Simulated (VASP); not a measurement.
# InAs (R3m) in VASP: single point with r2SCAN

Aim: the single point of InAs with r2SCAN.

All numbers are computed with VASP 6.6.1; they aren't measurements. Logs are shortened: lines on timing, memory, paths and dates and some standing lists are left out, and cuts for length are marked.

### 1 The cell of the first run

Symmetry: R3m, No. 160, trigonal system. Conventional cell: a = 4.428 Å, b = 4.428 Å, c = 10.427 Å, α = 90.00°, β = 90.00°, γ = 120.00°. In (site symmetry 3m) has 4 As at 2.65 to 2.69 Å within 3.5 Å. As (site symmetry 3m) has 4 In at 2.65 to 2.69 Å within 3.5 Å.

### 2 Single point, r2SCAN (epitaxial 111 strain +2.5%)

Input file POSCAR:

```
InAs
1.0
   -0.0805579823      3.0503972504      3.0503972504
    3.0503972504     -0.0805579823      3.0503972504
    3.0503972504      3.0503972504     -0.0805579823
In As
1 1
Direct
   -0.0021474176     -0.0021474176     -0.0021474176
    0.2521474176      0.2521474176      0.2521474176
```

Input file INCAR.step1:

```
SYSTEM = InAs
  ALGO = Normal
  EDIFF = 1E-5
  ENCUT = 560
  GGA = PE
  GGA_COMPAT = .False.
  ISMEAR = -1
  LASPH = .True.
  LCHARG = .False.
  LREAL = .False.
  LWAVE = .True.
  NBANDS = 21
  NELM = 120
  PREC = Accurate
  SIGMA = 0.02
```

Input file INCAR.step2:

```
SYSTEM = InAs
  ALGO = Normal
  EDIFF = 1E-6
  ENCUT = 560
  GGA_COMPAT = .False.
  ISIF = 2
  ISMEAR = -1
  ISTART = 1
  LASPH = .True.
  LCHARG = .False.
  LMIXTAU = .True.
  LREAL = .False.
  LWAVE = .False.
  METAGGA = R2SCAN
  NBANDS = 21
  NELM = 120
  PREC = Accurate
  SIGMA = 0.02
```

Input file KPOINTS:

```
k-points
0
Gamma
  8 8 8
  0 0 0
```

Potentials or basis: VASP PAW PBE potentials, release 64 (In_d, As_d).

Run with:

```sh
> cat potpaw_PBE.64/In_d/POTCAR potpaw_PBE.64/As_d/POTCAR > POTCAR
> cp INCAR.step1 INCAR
> mpirun -np 1 vasp_std > vasp.out
> cp INCAR.step2 INCAR
> mpirun -np 1 vasp_std > vasp.out
```

OUTCAR:

```text
SYSTEM = InAs
   EDIFF = 1E-6
   ENCUT = 560
   ISIF = 2
   ISMEAR = -1
   ISTART = 1
   LASPH = .True.
   LREAL = .False.
   METAGGA = R2SCAN
   NELM = 120
   PREC = Accurate

 ion  position               nearest neighbor table
   1  0.998  0.998  0.998-   2 2.65   2 2.69   2 2.69   2 2.69
   2  0.252  0.252  0.252-   1 2.65   1 2.69   1 2.69   1 2.69

  LATTYP: Found a trigonal (rhomboedric) cell.
 ALAT       =     4.3146652662
 COS(alpha) =     0.4734258943

  Lattice vectors:

 A1 = (  -0.0805579823,   3.0503972504,   3.0503972504)
 A2 = (   3.0503972504,  -0.0805579823,   3.0503972504)
 A3 = (   3.0503972504,   3.0503972504,  -0.0805579823)

Analysis of symmetry for initial positions (statically):
=====================================================================
 Subroutine PRICEL returns:
 Original cell was already a primitive cell.

 Routine SETGRP: Setting up the symmetry group for a
 trigonal (rhombohedral) supercell.

 Subroutine GETGRP returns: Found  6 space group operations
 (whereof  6 operations were pure point group operations)
 out of a pool of 12 trial point group operations.

The static configuration has the point symmetry C_3v.

Analysis of symmetry for dynamics (positions and initial velocities):
=====================================================================
 Subroutine PRICEL returns:
 Original cell was already a primitive cell.

 Routine SETGRP: Setting up the symmetry group for a
 trigonal (rhombohedral) supercell.

 Subroutine GETGRP returns: Found  6 space group operations
 (whereof  6 operations were pure point group operations)
 out of a pool of 12 trial point group operations.

The dynamic configuration has the point symmetry C_3v.

 Subroutine INISYM returns: Found  6 space group operations
 (whereof  6 operations are pure point group operations),
 and found     1 'primitive' translations

----------------------------------------------------------------------------------------

                                     Primitive cell

  volume of cell :      59.0157

  direct lattice vectors                    reciprocal lattice vectors
    -0.080557982  3.050397250  3.050397250    -0.157558752  0.161832592  0.161832592
     3.050397250 -0.080557982  3.050397250     0.161832592 -0.157558752  0.161832592
     3.050397250  3.050397250 -0.080557982     0.161832592  0.161832592 -0.157558752

  length of vectors
     4.314665266  4.314665266  4.314665266     0.277856682  0.277856682  0.277856682

  position of ions in fractional coordinates (direct lattice)
     0.997852582  0.997852582  0.997852582
     0.252147418  0.252147418  0.252147418

  ion indices of the primitive-cell ions
   primitive index   ion index
                 1           1
                 2           2

----------------------------------------------------------------------------------------

 KPOINTS: k-points

Automatic generation of k-mesh.
 Grid dimensions read from file:
 generate k-points for:    8    8    8

 Generating k-lattice:

  Cartesian coordinates                     Fractional coordinates (reciprocal lattice)
    -0.019694844  0.020229074  0.020229074     0.125000000 -0.000000000 -0.000000000
     0.020229074 -0.019694844  0.020229074    -0.000000000  0.125000000 -0.000000000
     0.020229074  0.020229074 -0.019694844    -0.000000000 -0.000000000  0.125000000

  Length of vectors
     0.034732085  0.034732085  0.034732085

  Shift w.r.t. Gamma in fractional coordinates (k-lattice)
     0.000000000  0.000000000  0.000000000

 Subroutine IBZKPT returns following result:
 ===========================================

 Found     65 irreducible k-points:

 Following reciprocal coordinates:
            Coordinates               Weight
  0.000000  0.000000  0.000000      1.000000
  0.125000 -0.000000 -0.000000      6.000000
  0.250000 -0.000000 -0.000000      6.000000
  0.375000  0.000000  0.000000      6.000000
  0.500000 -0.000000 -0.000000      3.000000
  0.125000  0.125000 -0.000000      6.000000
[... 16 lines left out ...]
  0.250000  0.125000  0.125000      6.000000
  0.375000  0.125000  0.125000      6.000000
 [... further k-points ...]
   k-points           NKPTS =     65   k-points in BZ     NKDIM =     65   number of bands    NBANDS=     21
   number of dos      NEDOS =    301   number of ions     NIONS =      2
   total plane-waves  NPLWV =  46656
   dimension x,y,z NGX =    36 NGY =   36 NGZ =   36
   dimension x,y,z NGXF=    72 NGYF=   72 NGZF=   72
   ions per type =               1   1
   NGX,Y,Z   is equivalent  to a cutoff of  13.87, 13.87, 13.87 a.u.
   NGXF,Y,Z  is equivalent  to a cutoff of  27.74, 27.74, 27.74 a.u.
 SYSTEM =  InAs
   PREC   = accura    normal or accurate (medium, high low for compatibility)
   ISTART =      1    job   : 0-new  1-cont  2-samecut
   ICHARG =      0    charge: 1-file 2-atom 10-const
   ISPIN  =      1    spin polarized calculation?
   LNONCOLLINEAR =      F non collinear calculations
   LSORBIT =      F    spin-orbit coupling
   LASPH  =      T    aspherical Exc in radial PAW
   ENCUT  =  560.0 eV  41.16 Ry    6.42 a.u.   8.33  8.33  8.33*2*pi/ulx,y,z
   NELM   =    120;   NELMIN=  2; NELMDL=  0     # of ELM steps
   EDIFF  = 0.1E-05   stopping-criterion for ELM
   LREAL  =      F    real-space projection
   EDIFFG = 0.1E-04   stopping-criterion for IOM
   NSW    =      0    number of steps for IOM
   IBRION =     -1    ionic relax: 0-MD 1-quasi-New 2-CG
   NFREE  =      0    steps in history (QN), initial steepest desc. (CG)
   ISIF   =      2    stress and relaxation
   ISYM   =      2    0-nonsym 1-usesym 2-fastsym
   POTIM  = 0.5000    time-step for ionic-motion
   TEBEG  =    0.0;   TEEND  =   0.0 temperature during run
   PSTRESS=    0.0 pullay stress
   NELECT =      28.0000    total number of electrons
   NUPDOWN=      -1.0000    fix difference up-down
   EMIN   =  10.00;   EMAX   =-10.00  energy-range for DOS
   EFERMI =   0.00;   METHOD = LEGACY
   ISMEAR =    -1;   SIGMA  =   0.02  broadening in eV -4-tet -1-fermi 0-gaus
   EFERMI_NEDOS =   21; number of points for ismear=-14 and -15
   IALGO  =     38    algorithm
   IMIX   =      4    mixing-type and parameters
     AMIX     =   0.40;   BMIX     =  1.00
     AMIX_MAG =   1.60;   BMIX_MAG =  1.00
  volume/ion in A,a.u.               =      29.51       199.13
  Fermi-wavevector in a.u.,A,eV,Ry     =   1.276846  2.412889 22.182054  1.630335
  Thomas-Fermi vector in A             =   2.409479
   LORBIT       =      0    0 simple, 1 ext, 2 COOP (PROOUT), +10 PAW based schemes
   METAGGA = R2SCAN    functional components
   LHFCALC =     F    Hartree Fock is set to
   AEXX    =    0.0000 exact exchange contribution
   IVDW    =     0    specifies the selected vdW correction
   LEPSILON=     F    determine dielectric tensor
   LRPA    =     F    only Hartree local field effects (RPA)
 non-spin polarized calculation
  energy-cutoff  :      560.00
  volume of cell :       59.02
 maximum number of plane-waves:      1804
 NGX is ok and might be reduce to    36
   NGX = 17   NGY = 17   NGZ = 17

 number of electron      27.9999997 magnetization

 Free energy of the ion-electron system (eV)
  ---------------------------------------------------
  ext. energy  EPLUGINS =         0.00000000
  ---------------------------------------------------
  free energy    TOTEN  =       -38.06362173 eV

  energy without entropy =      -38.06361192  energy(sigma->0) =      -38.06361683

 E-fermi :   3.1073     XC(G=0):  -9.7749

 val. band max:        2.9762988270   @ k =   0.1250  -0.0000  -0.0000
 cond. band min:       3.2003996296   @ k =   0.0000   0.0000   0.0000
 fundamental gap:      0.2241008027
 Fermi energy:         3.1072626014

 k-point     1 :       0.0000    0.0000    0.0000
  band No.  band energies     occupation
      1     -32.5993      2.00000
      2     -32.5993      2.00000
      3     -32.5929      2.00000
      4     -32.5869      2.00000
      5     -32.5869      2.00000
      6     -11.7160      2.00000
[... 13 lines left out ...]
     20      13.0876      0.00000
     21      13.0876      0.00000

 k-point     2 :       0.1250   -0.0000   -0.0000
  band No.  band energies     occupation
      1     -32.5993      2.00000
      2     -32.5992      2.00000
      3     -32.5929      2.00000
      4     -32.5869      2.00000
      5     -32.5868      2.00000
      6     -11.7287      2.00000
[... 13 lines left out ...]
     20      12.1946      0.00000
     21      12.3937      0.00000

 k-point     3 :       0.2500   -0.0000   -0.0000
  band No.  band energies     occupation
      1     -32.5993      2.00000
      2     -32.5991      2.00000
      3     -32.5928      2.00000
      4     -32.5869      2.00000
      5     -32.5868      2.00000
      6     -11.7645      2.00000
[... 13 lines left out ...]
     20      11.8412      0.00000
     21      12.2603      0.00000

 k-point     4 :       0.3750    0.0000    0.0000
  band No.  band energies     occupation
      1     -32.5993      2.00000
      2     -32.5991      2.00000
      3     -32.5928      2.00000
      4     -32.5869      2.00000
      5     -32.5867      2.00000
      6     -11.7981      2.00000
[... 13 lines left out ...]
     20      12.6366      0.00000
     21      13.2597      0.00000

 k-point     5 :       0.5000   -0.0000   -0.0000
  band No.  band energies     occupation
      1     -32.5993      2.00000
      2     -32.5990      2.00000
      3     -32.5928      2.00000
      4     -32.5869      2.00000
      5     -32.5866      2.00000
      6     -11.8115      2.00000
[... 13 lines left out ...]
     20      13.7837      0.00000
     21      14.1949      0.00000
[... 382 lines left out ...]
     20      15.0061      0.00000
     21      15.1915      0.00000

 k-point    22 :       0.1250    0.1250    0.1250
  band No.  band energies     occupation
      1     -32.5992      2.00000
      2     -32.5992      2.00000
      3     -32.5929      2.00000
      4     -32.5868      2.00000
      5     -32.5868      2.00000
      6     -11.7352      2.00000
[... 13 lines left out ...]
     20      12.1571      0.00000
     21      12.1571      0.00000

 k-point    23 :       0.2500    0.1250    0.1250
  band No.  band energies     occupation
      1     -32.5992      2.00000
      2     -32.5992      2.00000
      3     -32.5929      2.00000
      4     -32.5868      2.00000
      5     -32.5867      2.00000
      6     -11.7593      2.00000
[... 13 lines left out ...]
     20      12.0900      0.00000
     21      12.8248      0.00000

 k-point    24 :       0.3750    0.1250    0.1250
  band No.  band energies     occupation
      1     -32.5992      2.00000
      2     -32.5991      2.00000
      3     -32.5928      2.00000
      4     -32.5869      2.00000
      5     -32.5867      2.00000
      6     -11.7917      2.00000
[... 13 lines left out ...]
     20      12.6955      0.00000
     21      13.7174      0.00000

 [... further k-points ...]

------------------------ aborting loop because EDIFF is reached ----------------------------------------

  FORCE on cell =-STRESS in cart. coord.  units (eV):
  Direction    XX          YY          ZZ          XY          YZ          ZX
  --------------------------------------------------------------------------------------
  -------------------------------------------------------------------------------------
  Total       -0.6732438     -0.6732438     -0.6732438      0.3359502      0.3359502      0.3359502
  in kB      -18.2774541    -18.2774541    -18.2774541      9.1204916      9.1204916      9.1204916
  external PRESSURE =     -18.2774541 kB  Pullay stress =       0.0000000 kB

 VOLUME and BASIS-vectors are now :
 -----------------------------------------------------------------------------
  energy-cutoff  :      560.00
  volume of cell :       59.02
      direct lattice vectors                 reciprocal lattice vectors
    -0.080557982  3.050397250  3.050397250    -0.157558752  0.161832592  0.161832592
     3.050397250 -0.080557982  3.050397250     0.161832592 -0.157558752  0.161832592
     3.050397250  3.050397250 -0.080557982     0.161832592  0.161832592 -0.157558752

 POSITION                                       TOTAL-FORCE (eV/Angst)
 -----------------------------------------------------------------------------------
      6.00731      6.00731      6.00731         0.005123      0.005123      0.005123
      1.51799      1.51799      1.51799        -0.005123     -0.005123     -0.005123
 -----------------------------------------------------------------------------------
    total drift:                               -0.000654     -0.000654     -0.000654

  FREE ENERGIE OF THE ION-ELECTRON SYSTEM (eV)
  ---------------------------------------------------
  free  energy   TOTEN  =       -38.0636217349 eV

  energy  without entropy=      -38.0636119245  energy(sigma->0) =      -38.06361683
```

Wall time 5.3 min (1 thread of AMD EPYC 7R43 (Zen 3), shared host); peak memory 0.24 GiB.

What came out:

```
Free energy            : -38.0636 eV
Pressure               : -1.8 GPa
Largest force          : 0.009 eV/Å
Band gap on the k mesh : 0.22 eV (least direct gap 0.25 eV)
```

Forces in eV/Å, atoms in the order of the input:
```
In   0.005  0.005  0.005
As  -0.005 -0.005 -0.005
```

Levels at points of the mesh, in eV from the valence-band top:
```
           k point  band 12  band 13  band 14  band 15  band 16  band 17
(0.00, 0.00, 0.00)    -0.12    -0.03    -0.03     0.22     4.17     4.17
(0.50, 0.00, 0.00)    -5.53    -0.89    -0.75     1.31     5.08     5.16
(0.50, 0.50, 0.00)    -5.60    -2.25    -2.00     1.89     2.46     9.10
(0.50, 0.50, 0.50)    -5.41    -1.02    -1.02     0.89     4.87     4.87
```

Caveat: the cell differs from its parent crystal (epitaxial 111 strain +2.5%); semilocal functionals underestimate gaps, and a narrow one can read as zero; the PAW data sets were made with another functional, which shifts forces and pressure a little; spin-orbit coupling is left out, which moves the levels of the heavy elements.
